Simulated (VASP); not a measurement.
Write the native input for VASP 6.6.1 that does the following.

```yaml
Task: relaxation of cell and atoms
Functional: PBE
Dispersion: D3(BJ)
Potentials_or_basis: VASP PAW PBE potentials, release 64 (W_sv, C)
Cutoff: 600 eV
k_mesh: 11 × 11 × 10
Occupations: methfessel-paxton, width 0.05 eV
Spin: no spin polarisation
Dipole_correction: no
Further_INCAR_settings: ALGO = Normal; EDIFF = 1e-07; IBRION = 2; EDIFFG = -0.05; NSW = 80; ISIF = 3
```

The structure of WC lies in POSCAR:

```
WC
1.0
    2.9065000000      0.0000000000      0.0000000000
   -1.4532500000      2.5171028361      0.0000000000
    0.0000000000      0.0000000000      2.8366000000
W C
1 1
Direct
    0.0000000000      0.0000000000      0.0000000000
    0.6666666667      0.3333333333      0.5000000000
```

These files were run (other wordings do the same):

INCAR

```
SYSTEM = WC
PREC = Accurate
ENCUT = 600
EDIFF = 1E-7
ISMEAR = 1
SIGMA = 0.05
LREAL = .False.
LASPH = .True.
NELM = 120
ALGO = Normal
ISIF = 3
LWAVE = .False.
LCHARG = .False.
GGA = PE
IVDW = 12
IBRION = 2
NSW = 80
EDIFFG = -0.05
GGA_COMPAT = .False.
NELMIN = 4
```

KPOINTS

```
Automatic mesh
0
Gamma
  11 11 10
  0 0 0
```

Potentials or basis: VASP PAW PBE potentials, release 64 (W_sv, C).

Launch:

```bash
$ cat potpaw_PBE.64/W_sv/POTCAR potpaw_PBE.64/C/POTCAR > POTCAR
$ mpirun -np 1 vasp_std > vasp.out
```

It gave:

```yaml
Pressure_after_relaxing: -0.6 GPa
Band_gap_on_the_k_mesh: zero (bands 9 and 10 overlap by 1.23 eV)
Dispersion_energy_per_atom: -0.462 eV
```

Caveat: spin-orbit coupling is left out, which moves the levels of the heavy elements.

It took 26 s on 1 thread of Intel(R) Xeon(R) Processor (Emerald Rapids), on a shared host, peak memory 0.18 GiB.
